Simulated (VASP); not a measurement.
# CsO2 (I4/mmm) in VASP: single point with LDA

Aim: the single point of CsO2 with LDA.

Everything below comes from runs of VASP 6.6.1. Logs are shortened: lines on timing, memory, paths and dates and some standing lists are left out, and cuts for length are marked.

## 1. The cell of the first run

It takes space group I4/mmm (No. 139, tetragonal). The conventional cell has a = 4.477 Å, b = 4.477 Å, c = 7.350 Å, α = 90.00°, β = 90.00°, γ = 90.00°. Within 4.1 Å of Cs (site symmetry 4/mmm) lie 10 O at 3.08 to 3.22 Å. O (site symmetry 4mm) has 1 O at 1.19 Å within 1.6 Å.

## 2. Single point, LDA

INCAR reads:

```
SYSTEM = CsO2
ALGO = Normal
EDIFF = 1E-6
ENCUT = 1340
GGA_COMPAT = .False.
ISIF = 2
ISMEAR = -1
LASPH = .True.
LCHARG = .False.
LREAL = .False.
LWAVE = .False.
NBANDS = 18
NELM = 120
PREC = Accurate
SIGMA = 0.15
```

KPOINTS reads:

```
k-points
0
Gamma
  8 8 8
  0 0 0
```

POSCAR reads:

```
CsO2
1.0
   -2.2385000000      2.2385000000      3.6750000000
    2.2385000000     -2.2385000000      3.6750000000
    2.2385000000      2.2385000000     -3.6750000000
Cs O
1 2
Direct
    0.0000000000      0.0000000000      0.0000000000
    0.4189000000      0.4189000000      0.0000000000
    0.5811000000      0.5811000000      0.0000000000
```

Potentials or basis: VASP PAW LDA potentials, release 64 (Cs_sv, O_h).

Started as:

```sh
$ cat potpaw_LDA.64/Cs_sv/POTCAR potpaw_LDA.64/O_h/POTCAR > POTCAR
$ mpirun -np 1 vasp_std > vasp.out
```

OUTCAR:

```text
SYSTEM = CsO2
   EDIFF = 1E-6
   ENCUT = 1340
   ISIF = 2
   ISMEAR = -1
   LASPH = .True.
   LREAL = .False.
   NELM = 120
   PREC = Accurate

 ion  position               nearest neighbor table
   1  0.000  0.000  0.000-
   2  0.419  0.419  0.000-   3 1.19
   3  0.581  0.581  0.000-   2 1.19

  LATTYP: Found a body centered tetragonal cell.
 ALAT       =     4.4770000000
 C/A-ratio  =     1.6417243690

  Lattice vectors:

 A1 = (  -2.2385000000,   2.2385000000,   3.6750000000)
 A2 = (   2.2385000000,  -2.2385000000,   3.6750000000)
 A3 = (   2.2385000000,   2.2385000000,  -3.6750000000)

Analysis of symmetry for initial positions (statically):
=====================================================================
 Subroutine PRICEL returns:
 Original cell was already a primitive cell.

 Routine SETGRP: Setting up the symmetry group for a
 body centered tetragonal supercell.

 Subroutine GETGRP returns: Found 16 space group operations
 (whereof 16 operations were pure point group operations)
 out of a pool of 16 trial point group operations.

The static configuration has the point symmetry D_4h.

Analysis of symmetry for dynamics (positions and initial velocities):
=====================================================================
 Subroutine PRICEL returns:
 Original cell was already a primitive cell.

 Routine SETGRP: Setting up the symmetry group for a
 body centered tetragonal supercell.

 Subroutine GETGRP returns: Found 16 space group operations
 (whereof 16 operations were pure point group operations)
 out of a pool of 16 trial point group operations.

The dynamic configuration has the point symmetry D_4h.

 Subroutine INISYM returns: Found 16 space group operations
 (whereof 16 operations are pure point group operations),
 and found     1 'primitive' translations

----------------------------------------------------------------------------------------

                                     Primitive cell

  volume of cell :      73.6600

  direct lattice vectors                    reciprocal lattice vectors
    -2.238500000  2.238500000  3.675000000     0.000000000  0.223363860  0.136054422
     2.238500000 -2.238500000  3.675000000     0.223363860  0.000000000  0.136054422
     2.238500000  2.238500000 -3.675000000     0.223363860  0.223363860  0.000000000

  length of vectors
     4.850504046  4.850504046  4.850504046     0.261538180  0.261538180  0.315884200

  position of ions in fractional coordinates (direct lattice)
     0.000000000  0.000000000  0.000000000
     0.418900000  0.418900000  0.000000000
     0.581100000  0.581100000  0.000000000

  ion indices of the primitive-cell ions
   primitive index   ion index
                 1           1
                 2           2
                 3           3

----------------------------------------------------------------------------------------

 KPOINTS: k-points

Automatic generation of k-mesh.
 Grid dimensions read from file:
 generate k-points for:    8    8    8

 Generating k-lattice:

  Cartesian coordinates                     Fractional coordinates (reciprocal lattice)
     0.000000000  0.027920482  0.017006803     0.125000000  0.000000000 -0.000000000
     0.027920482  0.000000000  0.017006803     0.000000000  0.125000000 -0.000000000
     0.027920482  0.027920482  0.000000000     0.000000000  0.000000000  0.125000000

  Length of vectors
     0.032692272  0.032692272  0.039485525

  Shift w.r.t. Gamma in fractional coordinates (k-lattice)
     0.000000000  0.000000000  0.000000000

 Subroutine IBZKPT returns following result:
 ===========================================

 Found     59 irreducible k-points:

 Following reciprocal coordinates:
            Coordinates               Weight
  0.000000  0.000000  0.000000      1.000000
  0.125000  0.000000  0.000000      8.000000
  0.250000  0.000000  0.000000      8.000000
  0.375000  0.000000 -0.000000      8.000000
  0.500000  0.000000  0.000000      4.000000
  0.125000  0.125000  0.000000      8.000000
[... 16 lines left out ...]
  0.250000  0.125000  0.125000     16.000000
  0.375000  0.125000  0.125000      8.000000
 [... further k-points ...]
   k-points           NKPTS =     59   k-points in BZ     NKDIM =     59   number of bands    NBANDS=     18
   number of dos      NEDOS =    301   number of ions     NIONS =      3
   total plane-waves  NPLWV = 216000
   dimension x,y,z NGX =    60 NGY =   60 NGZ =   60
   dimension x,y,z NGXF=   120 NGYF=  120 NGZF=  120
   ions per type =               1   2
   NGX,Y,Z   is equivalent  to a cutoff of  20.56, 20.56, 20.56 a.u.
   NGXF,Y,Z  is equivalent  to a cutoff of  41.13, 41.13, 41.13 a.u.
 SYSTEM =  CsO2
   PREC   = accura    normal or accurate (medium, high low for compatibility)
   ISTART =      0    job   : 0-new  1-cont  2-samecut
   ICHARG =      2    charge: 1-file 2-atom 10-const
   ISPIN  =      1    spin polarized calculation?
   LNONCOLLINEAR =      F non collinear calculations
   LSORBIT =      F    spin-orbit coupling
   LASPH  =      T    aspherical Exc in radial PAW
   ENCUT  = 1340.0 eV  98.49 Ry    9.92 a.u.  14.48 14.48 14.48*2*pi/ulx,y,z
   NELM   =    120;   NELMIN=  2; NELMDL= -5     # of ELM steps
   EDIFF  = 0.1E-05   stopping-criterion for ELM
   LREAL  =      F    real-space projection
   EDIFFG = 0.1E-04   stopping-criterion for IOM
   NSW    =      0    number of steps for IOM
   IBRION =     -1    ionic relax: 0-MD 1-quasi-New 2-CG
   NFREE  =      0    steps in history (QN), initial steepest desc. (CG)
   ISIF   =      2    stress and relaxation
   ISYM   =      2    0-nonsym 1-usesym 2-fastsym
   POTIM  = 0.5000    time-step for ionic-motion
   TEBEG  =    0.0;   TEEND  =   0.0 temperature during run
   PSTRESS=    0.0 pullay stress
   NELECT =      21.0000    total number of electrons
   NUPDOWN=      -1.0000    fix difference up-down
   EMIN   =  10.00;   EMAX   =-10.00  energy-range for DOS
   EFERMI =   0.00;   METHOD = LEGACY
   ISMEAR =    -1;   SIGMA  =   0.15  broadening in eV -4-tet -1-fermi 0-gaus
   EFERMI_NEDOS =   21; number of points for ismear=-14 and -15
   IALGO  =     38    algorithm
   IMIX   =      4    mixing-type and parameters
     AMIX     =   0.40;   BMIX     =  1.00
     AMIX_MAG =   1.60;   BMIX_MAG =  1.00
  volume/ion in A,a.u.               =      24.55       165.69
  Fermi-wavevector in a.u.,A,eV,Ry     =   1.077467  2.036118 15.795489  1.160936
  Thomas-Fermi vector in A             =   2.213380
   LORBIT       =      0    0 simple, 1 ext, 2 COOP (PROOUT), +10 PAW based schemes
   GGA     = CA    functional components
   LHFCALC =     F    Hartree Fock is set to
   AEXX    =    0.0000 exact exchange contribution
   IVDW    =     0    specifies the selected vdW correction
   LEPSILON=     F    determine dielectric tensor
   LRPA    =     F    only Hartree local field effects (RPA)
 non-spin polarized calculation
  energy-cutoff  :     1340.00
  volume of cell :       73.66
 maximum number of plane-waves:      8238
 NGX is ok and might be reduce to    60

 number of electron      21.0000000 magnetization

 Free energy of the ion-electron system (eV)
  ---------------------------------------------------
  ext. energy  EPLUGINS =         0.00000000
  ---------------------------------------------------
  free energy    TOTEN  =       -14.48103837 eV

  energy without entropy =      -14.19731316  energy(sigma->0) =      -14.33917577

 E-fermi :   1.4956     XC(G=0):  -8.4354

 val. band max:        1.4938674327   @ k =  -0.3750  -0.3750   0.2500
 cond. band min:       1.5007612109   @ k =   0.5000   0.5000   0.3750
 fundamental gap:      0.0068937782
 Fermi energy:         1.4956093698

 k-point     1 :       0.0000    0.0000    0.0000
  band No.  band energies     occupation
      1     -25.2542      2.00000
      2     -20.1399      2.00000
      3     -12.1047      2.00000
      4      -7.1510      2.00000
      5      -7.1510      2.00000
      6      -6.7216      2.00000
[... 10 lines left out ...]
     17       7.8403      0.00000
     18       9.4009      0.00000

 k-point     2 :       0.1250    0.0000    0.0000
  band No.  band energies     occupation
      1     -25.2519      2.00000
      2     -20.1379      2.00000
      3     -12.1100      2.00000
      4      -7.2075      2.00000
      5      -7.1125      2.00000
      6      -6.9181      2.00000
[... 10 lines left out ...]
     17       7.9650      0.00000
     18      10.1108      0.00000

 k-point     3 :       0.2500    0.0000    0.0000
  band No.  band energies     occupation
      1     -25.2462      2.00000
      2     -20.1329      2.00000
      3     -12.1228      2.00000
      4      -7.4357      2.00000
      5      -7.0039      2.00000
      6      -7.0030      2.00000
[... 10 lines left out ...]
     17       8.3657      0.00000
     18      11.3720      0.00000

 k-point     4 :       0.3750    0.0000   -0.0000
  band No.  band energies     occupation
      1     -25.2406      2.00000
      2     -20.1279      2.00000
      3     -12.1357      2.00000
      4      -7.6508      2.00000
      5      -6.9917      2.00000
      6      -6.8580      2.00000
[... 375 lines left out ...]
      4      -7.4655      2.00000
      5      -7.4071      2.00000
      6      -6.9193      2.00000
[... 10 lines left out ...]
     17       8.5304      0.00000
     18      11.4251      0.00000

 k-point    23 :       0.2500    0.1250    0.1250
  band No.  band energies     occupation
      1     -25.2380      2.00000
      2     -20.1129      2.00000
      3     -12.1342      2.00000
      4      -7.6716      2.00000
      5      -7.4759      2.00000
      6      -7.1500      2.00000
[... 10 lines left out ...]
     17       9.1079      0.00000
     18      10.8336      0.00000

 k-point    24 :       0.3750    0.1250    0.1250
  band No.  band energies     occupation
      1     -25.2363      2.00000
      2     -20.1091      2.00000
      3     -12.1354      2.00000
      4      -7.7591      2.00000
      5      -7.4423      2.00000
      6      -7.2904      2.00000
[... 10 lines left out ...]
     17       9.8551      0.00000
     18      10.4010      0.00000

 [... further k-points ...]

------------------------ aborting loop because EDIFF is reached ----------------------------------------

  FORCE on cell =-STRESS in cart. coord.  units (eV):
  Direction    XX          YY          ZZ          XY          YZ          ZX
  --------------------------------------------------------------------------------------
  -------------------------------------------------------------------------------------
  Total       -1.5383032     -1.5383032      8.1687521      0.0000000      0.0000000      0.0000000
  in kB      -33.4596188    -33.4596188    177.6784539      0.0000000      0.0000000      0.0000000
  external PRESSURE =      36.9197388 kB  Pullay stress =       0.0000000 kB

 VOLUME and BASIS-vectors are now :
 -----------------------------------------------------------------------------
  energy-cutoff  :     1340.00
  volume of cell :       73.66
      direct lattice vectors                 reciprocal lattice vectors
    -2.238500000  2.238500000  3.675000000     0.000000000  0.223363860  0.136054422
     2.238500000 -2.238500000  3.675000000     0.223363860  0.000000000  0.136054422
     2.238500000  2.238500000 -3.675000000     0.223363860  0.223363860  0.000000000

 POSITION                                       TOTAL-FORCE (eV/Angst)
 -----------------------------------------------------------------------------------
      0.00000      0.00000      0.00000         0.000000      0.000000      0.000000
      0.00000      0.00000      3.07892        -0.000000     -0.000000     -8.425731
      0.00000      0.00000      4.27108        -0.000000     -0.000000      8.425731
 -----------------------------------------------------------------------------------
    total drift:                               -0.000000      0.000000      0.000000

  FREE ENERGIE OF THE ION-ELECTRON SYSTEM (eV)
  ---------------------------------------------------
  free  energy   TOTEN  =       -14.4810383737 eV

  energy  without entropy=      -14.1973131649  energy(sigma->0) =      -14.33917577
```

Wall time 2.9 min (1 thread of Intel Xeon 6975P-C (Granite Rapids), shared host); peak memory 0.55 GiB.

What came out:

```yaml
Free_energy: -14.4810 eV
Pressure: 3.7 GPa
Largest_force: 8.426 eV/Å
Band_gap_on_the_k_mesh: zero (an odd number of electrons rules out a gap without spin polarisation)
```

Forces in eV/Å, atoms in the order of the input:
```
Cs   0.000  0.000  0.000
O    0.000  0.000 -8.426
O    0.000  0.000  8.426
```

Stress tensor (GPa, compression positive):
```
-3.35  0.00  0.00
 0.00 -3.35  0.00
 0.00  0.00 17.77
```

Caveat: the stress differs along the axes, from -3 to 18 GPa; spin-orbit coupling is left out, which moves the levels of the heavy elements; an odd number of electrons without spin polarisation forces a metal; a magnetic or distorted state may lie lower.
